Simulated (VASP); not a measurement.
# ZnGe2N2 (P4mm) in VASP: single point with PBE

Aim: the single point of ZnGe2N2 with PBE.

Everything below comes from runs of VASP 6.6.1. Logs are shortened: lines on timing, memory, paths and dates and some standing lists are left out, and cuts for length are marked.

### 1 The cell of the first run

It takes space group P4mm (No. 99, tetragonal). The conventional cell has a = 3.931 Å, b = 3.931 Å, c = 4.967 Å, α = 90.00°, β = 90.00°, γ = 90.00°. Within 2.7 Å of Zn (site symmetry 4mm) lie 4 N at 2.03 Å. Within 2.5 Å of Ge (site symmetry 2mm) lie 1 N at 1.87 Å. Within 2.5 Å of N (site symmetry 2mm) lie 1 Ge at 1.87 Å and 2 Zn at 2.03 Å.

The cell was generated, and may not be a known phase.

### 2 Single point, PBE

File INCAR:

```
SYSTEM = ZnGe2N2
PREC = Accurate
ENCUT = 600
EDIFF = 1E-6
ISMEAR = 0
SIGMA = 0.15
LREAL = .False.
LASPH = .True.
NELM = 120
ALGO = Normal
ISIF = 2
LWAVE = .False.
LCHARG = .False.
GGA = PE
NBANDS = 33
GGA_COMPAT = .False.
```

File KPOINTS:

```
Automatic mesh
0
Gamma
  3 3 3
  0 0 0
```

File POSCAR:

```
ZnGe2N2
1.0
    3.9306512397      0.0000000000      0.0000000000
    0.0000000000      3.9306512397      0.0000000000
    0.0000000000      0.0000000000      4.9671868343
Zn Ge N
1 2 2
Direct
    0.5000000000      0.5000000000      0.2795559173
    0.5000000000      0.0000000000      0.7551394165
    0.0000000000      0.5000000000      0.7551394165
    0.5000000000      0.0000000000      0.3781741798
    0.0000000000      0.5000000000      0.3781741798
```

Potentials or basis: VASP PAW PBE potentials, release 64 (Zn, Ge_d, N).

On the command line:

```sh
$ cat potpaw_PBE.64/Zn/POTCAR potpaw_PBE.64/Ge_d/POTCAR potpaw_PBE.64/N/POTCAR > POTCAR
$ mpirun -np 1 vasp_std > vasp.out
```

OUTCAR:

```text
SYSTEM = ZnGe2N2
   PREC = Accurate
   ENCUT = 600
   EDIFF = 1E-6
   ISMEAR = 0
   LREAL = .False.
   LASPH = .True.
   NELM = 120
   ISIF = 2
   GGA = PE

 ion  position               nearest neighbor table
   1  0.500  0.500  0.280-   4 2.03   5 2.03   4 2.03   5 2.03
   2  0.500  0.000  0.755-   4 1.87   3 2.78   3 2.78   3 2.78   3 2.78
   3  0.000  0.500  0.755-   5 1.87   2 2.78   2 2.78   2 2.78   2 2.78
   4  0.500  0.000  0.378-   2 1.87   1 2.03   1 2.03
   5  0.000  0.500  0.378-   3 1.87   1 2.03   1 2.03

  LATTYP: Found a simple tetragonal cell.
 ALAT       =     3.9306512397
 C/A-ratio  =     1.2637058165

  Lattice vectors:

 A1 = (   3.9306512397,   0.0000000000,   0.0000000000)
 A2 = (   0.0000000000,   3.9306512397,   0.0000000000)
 A3 = (   0.0000000000,   0.0000000000,   4.9671868343)

Analysis of symmetry for initial positions (statically):
=====================================================================
 Subroutine PRICEL returns:
 Original cell was already a primitive cell.

 Routine SETGRP: Setting up the symmetry group for a
 simple tetragonal supercell.

 Subroutine GETGRP returns: Found  8 space group operations
 (whereof  8 operations were pure point group operations)
 out of a pool of 16 trial point group operations.

The static configuration has the point symmetry C_4v.

Analysis of symmetry for dynamics (positions and initial velocities):
=====================================================================
 Subroutine PRICEL returns:
 Original cell was already a primitive cell.

 Routine SETGRP: Setting up the symmetry group for a
 simple tetragonal supercell.

 Subroutine GETGRP returns: Found  8 space group operations
 (whereof  8 operations were pure point group operations)
 out of a pool of 16 trial point group operations.

The dynamic configuration has the point symmetry C_4v.

 Subroutine INISYM returns: Found  8 space group operations
 (whereof  8 operations are pure point group operations),
 and found     1 'primitive' translations

----------------------------------------------------------------------------------------

                                     Primitive cell

  volume of cell :      76.7431

  direct lattice vectors                    reciprocal lattice vectors
     3.930651240  0.000000000  0.000000000     0.254410768  0.000000000  0.000000000
     0.000000000  3.930651240  0.000000000     0.000000000  0.254410768  0.000000000
     0.000000000  0.000000000  4.967186834     0.000000000  0.000000000  0.201321197

  length of vectors
     3.930651240  3.930651240  4.967186834     0.254410768  0.254410768  0.201321197

  position of ions in fractional coordinates (direct lattice)
     0.500000000  0.500000000  0.279555917
     0.500000000  0.000000000  0.755139417
     0.000000000  0.500000000  0.755139417
     0.500000000  0.000000000  0.378174180
     0.000000000  0.500000000  0.378174180

  ion indices of the primitive-cell ions
   primitive index   ion index
                 1           1
                 2           2
                 3           3
                 4           4
                 5           5

----------------------------------------------------------------------------------------

 KPOINTS: Automatic mesh

Automatic generation of k-mesh.
 Grid dimensions read from file:
 generate k-points for:    3    3    3

 Generating k-lattice:

  Cartesian coordinates                     Fractional coordinates (reciprocal lattice)
     0.084803589  0.000000000  0.000000000     0.333333333  0.000000000  0.000000000
     0.000000000  0.084803589  0.000000000     0.000000000  0.333333333  0.000000000
     0.000000000  0.000000000  0.067107066     0.000000000  0.000000000  0.333333333

  Length of vectors
     0.084803589  0.084803589  0.067107066

  Shift w.r.t. Gamma in fractional coordinates (k-lattice)
     0.000000000  0.000000000  0.000000000

 Subroutine IBZKPT returns following result:
 ===========================================

 Found      6 irreducible k-points:

 Following reciprocal coordinates:
            Coordinates               Weight
  0.000000  0.000000  0.000000      1.000000
  0.333333  0.000000  0.000000      4.000000
  0.333333  0.333333  0.000000      4.000000
  0.000000  0.000000  0.333333      2.000000
  0.333333  0.000000  0.333333      8.000000
  0.333333  0.333333  0.333333      8.000000
   k-points           NKPTS =      6   k-points in BZ     NKDIM =      6   number of bands    NBANDS=     33
   number of dos      NEDOS =    301   number of ions     NIONS =      5
   total plane-waves  NPLWV =  40960
   dimension x,y,z NGX =    32 NGY =   32 NGZ =   40
   dimension x,y,z NGXF=    64 NGYF=   64 NGZF=   80
   ions per type =               1   2   2
   NGX,Y,Z   is equivalent  to a cutoff of  13.53, 13.53, 13.39 a.u.
   NGXF,Y,Z  is equivalent  to a cutoff of  27.07, 27.07, 26.78 a.u.
 SYSTEM =  ZnGe2N2
   PREC   = accura    normal or accurate (medium, high low for compatibility)
   ISTART =      0    job   : 0-new  1-cont  2-samecut
   ICHARG =      2    charge: 1-file 2-atom 10-const
   ISPIN  =      1    spin polarized calculation?
   LNONCOLLINEAR =      F non collinear calculations
   LSORBIT =      F    spin-orbit coupling
   LASPH  =      T    aspherical Exc in radial PAW
   ENCUT  =  600.0 eV  44.10 Ry    6.64 a.u.   7.85  7.85  9.92*2*pi/ulx,y,z
   NELM   =    120;   NELMIN=  2; NELMDL= -5     # of ELM steps
   EDIFF  = 0.1E-05   stopping-criterion for ELM
   LREAL  =      F    real-space projection
   EDIFFG = 0.1E-04   stopping-criterion for IOM
   NSW    =      0    number of steps for IOM
   IBRION =     -1    ionic relax: 0-MD 1-quasi-New 2-CG
   NFREE  =      0    steps in history (QN), initial steepest desc. (CG)
   ISIF   =      2    stress and relaxation
   ISYM   =      2    0-nonsym 1-usesym 2-fastsym
   POTIM  = 0.5000    time-step for ionic-motion
   TEBEG  =    0.0;   TEEND  =   0.0 temperature during run
   PSTRESS=    0.0 pullay stress
   NELECT =      50.0000    total number of electrons
   NUPDOWN=      -1.0000    fix difference up-down
   EMIN   =  10.00;   EMAX   =-10.00  energy-range for DOS
   EFERMI =   0.00;   METHOD = LEGACY
   ISMEAR =     0;   SIGMA  =   0.15  broadening in eV -4-tet -1-fermi 0-gaus
   EFERMI_NEDOS =   21; number of points for ismear=-14 and -15
   IALGO  =     38    algorithm
   IMIX   =      4    mixing-type and parameters
     AMIX     =   0.40;   BMIX     =  1.00
     AMIX_MAG =   1.60;   BMIX_MAG =  1.00
  volume/ion in A,a.u.               =      15.35       103.58
  Fermi-wavevector in a.u.,A,eV,Ry     =   1.419226  2.681949 27.404901  2.014203
  Thomas-Fermi vector in A             =   2.540269
   LORBIT       =      0    0 simple, 1 ext, 2 COOP (PROOUT), +10 PAW based schemes
   GGA     = PE    functional components
   LHFCALC =     F    Hartree Fock is set to
   AEXX    =    0.0000 exact exchange contribution
   IVDW    =     0    specifies the selected vdW correction
   LEPSILON=     F    determine dielectric tensor
   LRPA    =     F    only Hartree local field effects (RPA)
 non-spin polarized calculation
 Gauss-broadening in eV      SIGMA  =   0.15
  energy-cutoff  :      600.00
  volume of cell :       76.74
 maximum number of plane-waves:      2568
 NGX is ok and might be reduce to    32

 number of electron      50.0000027 magnetization

 Free energy of the ion-electron system (eV)
  ---------------------------------------------------
  ext. energy  EPLUGINS =         0.00000000
  ---------------------------------------------------
  free energy    TOTEN  =       -22.19993470 eV

  energy without entropy =      -22.15415332  energy(sigma->0) =      -22.17704401

 E-fermi :   3.6562     XC(G=0): -10.6075

 val. band max:        3.5920860371   @ k =   0.3333   0.3333   0.0000
 cond. band min:       3.6673350519   @ k =   0.3333   0.3333   0.3333
 fundamental gap:      0.0752490148
 Fermi energy:         3.6562081551

 k-point     1 :       0.0000    0.0000    0.0000
  band No.  band energies     occupation
      1     -20.8444      2.00000
      2     -20.7794      2.00000
      3     -20.7223      2.00000
      4     -20.6628      2.00000
      5     -20.6522      2.00000
      6     -20.6522      2.00000
[... 25 lines left out ...]
     32      11.5806      0.00000
     33      12.3781      0.00000

 k-point     2 :       0.3333    0.0000    0.0000
  band No.  band energies     occupation
      1     -20.7834      2.00000
      2     -20.7466      2.00000
      3     -20.6963      2.00000
      4     -20.6880      2.00000
      5     -20.6555      2.00000
      6     -20.6478      2.00000
[... 25 lines left out ...]
     32      10.7926      0.00000
     33      12.8036      0.00000

 k-point     3 :       0.3333    0.3333    0.0000
  band No.  band energies     occupation
      1     -20.7834      2.00000
      2     -20.7337      2.00000
      3     -20.7214      2.00000
      4     -20.6876      2.00000
      5     -20.6677      2.00000
      6     -20.6598      2.00000
[... 25 lines left out ...]
     32      12.5243      0.00000
     33      12.7172      0.00000

 k-point     4 :       0.0000    0.0000    0.3333
  band No.  band energies     occupation
      1     -20.8444      2.00000
      2     -20.7792      2.00000
      3     -20.7205      2.00000
      4     -20.6623      2.00000
      5     -20.6523      2.00000
      6     -20.6523      2.00000
[... 25 lines left out ...]
     32      11.3562      0.00000
     33      12.2503      0.00000

 k-point     5 :       0.3333    0.0000    0.3333
  band No.  band energies     occupation
      1     -20.7834      2.00000
      2     -20.7463      2.00000
      3     -20.6948      2.00000
      4     -20.6875      2.00000
      5     -20.6555      2.00000
      6     -20.6471      2.00000
[... 25 lines left out ...]
     32      10.8702      0.00000
     33      12.7413      0.00000

 k-point     6 :       0.3333    0.3333    0.3333
  band No.  band energies     occupation
      1     -20.7831      2.00000
      2     -20.7332      2.00000
      3     -20.7213      2.00000
      4     -20.6876      2.00000
      5     -20.6681      2.00000
      6     -20.6583      2.00000
[... 25 lines left out ...]
     32      12.0712      0.00000
     33      13.1224      0.00000

------------------------ aborting loop because EDIFF is reached ----------------------------------------

  FORCE on cell =-STRESS in cart. coord.  units (eV):
  Direction    XX          YY          ZZ          XY          YZ          ZX
  --------------------------------------------------------------------------------------
  -------------------------------------------------------------------------------------
  Total        0.3096921      0.3096921      0.2493574      0.0000000      0.0000000      0.0000000
  in kB        6.4654853      6.4654853      5.2058697      0.0000000      0.0000000      0.0000000
  external PRESSURE =       6.0456134 kB  Pullay stress =       0.0000000 kB

 VOLUME and BASIS-vectors are now :
 -----------------------------------------------------------------------------
  energy-cutoff  :      600.00
  volume of cell :       76.74
      direct lattice vectors                 reciprocal lattice vectors
     3.930651240  0.000000000  0.000000000     0.254410768  0.000000000  0.000000000
     0.000000000  3.930651240  0.000000000     0.000000000  0.254410768  0.000000000
     0.000000000  0.000000000  4.967186834     0.000000000  0.000000000  0.201321197

 POSITION                                       TOTAL-FORCE (eV/Angst)
 -----------------------------------------------------------------------------------
      1.96533      1.96533      1.38861         0.000000      0.000000     -0.086605
      1.96533      0.00000      3.75092        -0.000000     -0.000000      0.007150
      0.00000      1.96533      3.75092        -0.000000     -0.000000      0.007150
      1.96533      0.00000      1.87846        -0.000000     -0.000000      0.036152
      0.00000      1.96533      1.87846        -0.000000     -0.000000      0.036152
 -----------------------------------------------------------------------------------
    total drift:                                0.000000     -0.000000      0.000984

  FREE ENERGIE OF THE ION-ELECTRON SYSTEM (eV)
  ---------------------------------------------------
  free  energy   TOTEN  =       -22.1999347030 eV

  energy  without entropy=      -22.1541533172  energy(sigma->0) =      -22.17704401
```

Run time: 20 s. Hardware: 1 thread of Intel Xeon (Emerald Rapids), shared host; peak memory 0.2 GiB.

What came out:

```yaml
Free_energy: -22.1999 eV
Pressure: 0.6 GPa
Largest_force: 0.087 eV/Å
Band_gap_on_the_k_mesh: zero (bands 25 and 26 overlap by 0.23 eV)
```

Forces on the atoms (eV/Å):
```
Zn   0.000  0.000 -0.087
Ge   0.000  0.000  0.007
Ge   0.000  0.000  0.007
N    0.000  0.000  0.036
N    0.000  0.000  0.036
```

Stress tensor (GPa, compression positive):
```
0.65 0.00 0.00
0.00 0.65 0.00
0.00 0.00 0.52
```

Caveat: the k points lie up to 0.53 Å⁻¹ apart.

The gap in the log of VASP goes by the Fermi energy; the results here count the filled bands.